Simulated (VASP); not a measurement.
# HfH2 (I4/mmm) in VASP: notebook

The runs below take HfH2 through vibrations by perturbation theory, single point, with LDA.

Everything below comes from runs of VASP 6.6.1. Logs are shortened: lines on timing, memory, paths and dates and some standing lists are left out, and cuts for length are marked.

## (1) The cell of the first run

The structure is tetragonal, space group I4/mmm (No. 139). Conventional cell: a = 3.432 Å, b = 3.432 Å, c = 4.228 Å, α = 90.00°, β = 90.00°, γ = 90.00°. Hf (site symmetry 4/mmm) has 8 H at 2.02 Å within 2.7 Å. Within 2.7 Å of H (site symmetry -4m2) lie 4 Hf at 2.02 Å and 6 H at 2.11 to 2.43 Å.

## (2) Vibrations by perturbation theory, LDA

Contents of INCAR:

```
PREC = Accurate ; ENCUT = 520
EDIFF = 1E-8 ; ISMEAR = -1
SIGMA = 0.15 ; LREAL = False
LASPH = True ; NELM = 100
ALGO = Normal ; ISIF = 2
LWAVE = False ; LCHARG = True
IBRION = 8 ; NSW = 1
```

Contents of KPOINTS:

```
regular mesh
0
Gamma
  18 18 18
```

Contents of POSCAR:

```
HfH2
1.0
   -1.7158863535      1.7158863535      2.1141108682
    1.7158863535     -1.7158863535      2.1141108682
    1.7158863535      1.7158863535     -2.1141108682
Hf H
1 2
Direct
    0.0000000000      0.0000000000      0.0000000000
    0.7500000000      0.2500000000      0.5000000000
    0.2500000000      0.7500000000      0.5000000000
```

Potentials or basis: VASP PAW LDA potentials, release 64 (Hf_pv, H).

Run with:

```bash
cat potpaw_LDA.64/Hf_pv/POTCAR potpaw_LDA.64/H/POTCAR > POTCAR
mpirun -np 1 vasp_std > vasp.out
```

OUTCAR:

```text
PREC = Accurate
   ENCUT = 520
   EDIFF = 1E-8
   ISMEAR = -1
   LREAL = False
   LASPH = True
   NELM = 100
   ISIF = 2
   IBRION = 8
   NSW = 1

 ion  position               nearest neighbor table
   1  0.000  0.000  0.000-   2 2.02   3 2.02   2 2.02   3 2.02   2 2.02   3 2.02   2 2.02   3 2.02

   2  0.750  0.250  0.500-   1 2.02   1 2.02   1 2.02   1 2.02
   3  0.250  0.750  0.500-   1 2.02   1 2.02   1 2.02   1 2.02

  LATTYP: Found a body centered tetragonal cell.
 ALAT       =     3.4317727070
 C/A-ratio  =     1.2320809382

  Lattice vectors:

 A1 = (  -1.7158863535,   1.7158863535,   2.1141108682)
 A2 = (   1.7158863535,  -1.7158863535,   2.1141108682)
 A3 = (   1.7158863535,   1.7158863535,  -2.1141108682)

Analysis of symmetry for initial positions (statically):
=====================================================================
 Subroutine PRICEL returns:
 Original cell was already a primitive cell.

 Routine SETGRP: Setting up the symmetry group for a
 body centered tetragonal supercell.

 Subroutine GETGRP returns: Found 16 space group operations
 (whereof 16 operations were pure point group operations)
 out of a pool of 16 trial point group operations.

The static configuration has the point symmetry D_4h.

Analysis of symmetry for dynamics (positions and initial velocities):
=====================================================================
 Subroutine PRICEL returns:
 Original cell was already a primitive cell.

 Routine SETGRP: Setting up the symmetry group for a
 body centered tetragonal supercell.

 Subroutine GETGRP returns: Found 16 space group operations
 (whereof 16 operations were pure point group operations)
 out of a pool of 16 trial point group operations.

The dynamic configuration has the point symmetry D_4h.
[... 488 lines left out ...]
     1.715886353  1.715886353 -2.114110868     0.291394590  0.291394590  0.000000000

 POSITION                                       TOTAL-FORCE (eV/Angst)
 -----------------------------------------------------------------------------------
      0.00000      0.00000      0.00000        -0.000000     -0.000000     -0.000000
      0.00000      1.71589      1.05706        -0.000000      0.000000      0.000000
      1.71589      0.00000      1.05706         0.000000      0.000000     -0.000000
 -----------------------------------------------------------------------------------
    total drift:                                0.000000      0.000000      0.000000

  FREE ENERGIE OF THE ION-ELECTRON SYSTEM (eV)
  ---------------------------------------------------
  free  energy   TOTEN  =       -19.5181280609 eV

  energy  without entropy=      -19.4745811038  energy(sigma->0) =      -19.49635458

[... ionic steps 2 to 3 ...]

--------------------------------------- Ionic step        4  -------------------------------------------

------------------------ aborting loop because EDIFF is reached ----------------------------------------
[... 11 lines left out ...]
[... ionic steps 8 to 8 ...]

--------------------------------------- Ionic step        9  -------------------------------------------

 Free energy of the ion-electron system (eV)
  ---------------------------------------------------
  ---------------------------------------------------
  free energy    TOTEN  =        -0.01710359 eV

  energy without entropy =       -0.01710359

------------------------ aborting loop because EDIFF is reached ----------------------------------------

 INTERNAL STRAIN TENSOR  FOR ION    2  DIRECTION 3   (eV/Angst):
 -----------------------------------------------------------------------------
     4.72745  0.00000  0.00000
     0.00000 -4.72676  0.00000
     0.00000  0.00000  0.00056

 INTERNAL STRAIN TENSOR FOR ION    3 for displacements in x,y,z  (eV/Angst):
          X           Y           Z          XY          YZ          ZX
  --------------------------------------------------------------------------------
  x     0.00000     0.00000     0.00000     0.00000     0.00000    -4.92726
  y     0.00000     0.00000     0.00000     0.00000     4.92664     0.00000
  z    -4.72711     4.72711     0.00000     0.00000     0.00000     0.00000

 SECOND DERIVATIVES (NOT SYMMETRIZED)
 ------------------------------------
               1X          1Y          1Z          2X          2Y          2Z          3X          3Y          3Z
  1X    -9.156110    0.000000    0.000000    4.578055    0.000000    0.000000    4.578055    0.000000    0.000000
  1Y     0.000000   -9.156110    0.000000    0.000000    4.578055    0.000000    0.000000    4.578055    0.000000
  1Z     0.000000   -0.000000  -10.069756    0.000000    0.000000    5.034878    0.000000   -0.000000    5.034878
  2X     4.575720    0.000000    0.000000   -5.360641    0.000000    0.000000    0.784921    0.000000    0.000000
  2Y     0.000000    4.575720   -0.000000    0.000000   -5.360641    0.000000    0.000000    0.784921   -0.000000
  2Z     0.000000   -0.000000    5.028579    0.000000    0.000000   -6.098373    0.000000   -0.000000    1.069794
  3X     4.575720    0.000000    0.000000    0.784921    0.000000    0.000000   -5.360641    0.000000    0.000000
  3Y     0.000000    4.575720   -0.000000    0.000000    0.784921   -0.000000    0.000000   -5.360641    0.000000
  3Z     0.000000   -0.000000    5.028579    0.000000   -0.000000    1.069794    0.000000    0.000000   -6.098373

 Eigenvectors and eigenvalues of the dynamical matrix
 ----------------------------------------------------

   1 f  =   41.855716 THz   262.987219 2PiTHz 1396.156402 cm-1   173.101254 meV
             X         Y         Z           dx          dy          dz
      0.000000  0.000000  0.000000     0.000000   -0.000000    0.000000
      0.000000  1.715886  1.057055     0.000000   -0.000000   -0.707107
      1.715886  0.000000  1.057055    -0.000000    0.000000    0.707107
[... 43 lines left out ...]
   9 f/i=    0.002311 THz     0.014523 2PiTHz    0.077099 cm-1     0.009559 meV
             X         Y         Z           dx          dy          dz
      0.000000  0.000000  0.000000    -0.000000   -0.000000   -0.994437
      0.000000  1.715886  1.057055    -0.000000   -0.000000   -0.074480
      1.715886  0.000000  1.057055    -0.000000   -0.000000   -0.074480

--------------------------------------------------------------------------------------------------------

 ELASTIC MODULI CONTR FROM IONIC RELAXATION (kBar)
 Direction    XX          YY          ZZ          XY          YZ          ZX
 --------------------------------------------------------------------------------
 XX        -401.1978    401.1978      0.0000      0.0000      0.0000     -0.0000
 YY         401.1978   -401.1978      0.0000      0.0000     -0.0000      0.0000
 ZZ           0.0000      0.0000      0.0000      0.0000      0.0000      0.0000
 XY           0.0000      0.0000      0.0000      0.0000      0.0000      0.0000
 YZ           0.0000     -0.0000      0.0000      0.0000   -508.2945      0.0000
 ZX          -0.0000      0.0000      0.0000      0.0000      0.0000   -508.4232
 --------------------------------------------------------------------------------
```

Wall time 6.6 min (1 thread of Intel Xeon 6975P-C (Granite Rapids), shared host); peak memory 0.9 GiB.

Results:

| Property | Result |
| --- | --- |
| Highest phonon frequency at Γ | 1396 cm⁻¹ |

Phonon frequencies in cm⁻¹ (negative: imaginary):
```csv
q point,frequencies
"(0.000, 0.000, 0.000)",0 0 0 1122 1122 1176 1293 1293 1396
```

Caveat: spin-orbit coupling is left out, which moves the levels of the heavy elements.

## (3) Single point, LDA

This run uses another cell than the first one, of 8.28 Å³/atom.

Contents of POSCAR:

```
HfH2
1.0
   -1.7213071947      1.7213071947      2.0965684998
    1.7213071947     -1.7213071947      2.0965684998
    1.7213071947      1.7213071947     -2.0965684998
Hf H
1 2
Direct
    0.0000000000      0.0000000000      0.0000000000
    0.7500000000      0.2500000000      0.5000000000
    0.2500000000      0.7500000000      0.5000000000
```

Contents of INCAR.step1:

```
PREC = Accurate ; ENCUT = 400
EDIFF = 1E-6 ; ISMEAR = 0
SIGMA = 0.1 ; LREAL = False
LASPH = True ; NELM = 120
ALGO = Normal ; ISIF = 2
LWAVE = False ; LCHARG = True
LMAXMIX = 4 ; NBANDS = 13
GGA_COMPAT = False ; NEDOS = 2001
LORBIT = 11
```

Contents of KPOINTS.step1:

```
regular mesh
0
Gamma
  18 18 18
```

Contents of INCAR.step2:

```
PREC = Accurate ; ENCUT = 400
EDIFF = 1E-6 ; ISMEAR = -5
SIGMA = 0.1 ; LREAL = False
LASPH = True ; NELM = 120
ALGO = Normal ; ISIF = 2
LWAVE = False ; LCHARG = False
LMAXMIX = 4 ; LORBIT = 11
NBANDS = 13 ; NEDOS = 2001
ICHARG = 11 ; GGA_COMPAT = False
```

Contents of KPOINTS.step2:

```
regular mesh
0
Gamma
  27 27 27
```

Potentials or basis: VASP PAW LDA potentials, release 64 (Hf_pv, H).

Run with:

```bash
cat potpaw_LDA.64/Hf_pv/POTCAR potpaw_LDA.64/H/POTCAR > POTCAR
cp INCAR.step1 INCAR
cp KPOINTS.step1 KPOINTS
mpirun -np 1 vasp_std > vasp.out
cp INCAR.step2 INCAR
cp KPOINTS.step2 KPOINTS
mpirun -np 1 vasp_std > vasp.out
```

Wall time 3.1 min (1 thread of Intel Xeon 8481C, shared host); peak memory 0.47 GiB.

It converged, with:

```yaml
Valence_electrons_inside_the_program's_atomic_spheres: Hf 8.60; H 0.60
```

Levels at points of the mesh, in eV from the Fermi level:
```
           k point  band 3  band 4  band 5  band 6  band 7  band 8  band 9  band 10
(0.00, 0.00, 0.00)  -30.51  -11.47   -1.02   -0.50   -0.50    0.49    1.76     3.37
```

Caveat: spin-orbit coupling is left out, which moves the levels of the heavy elements.
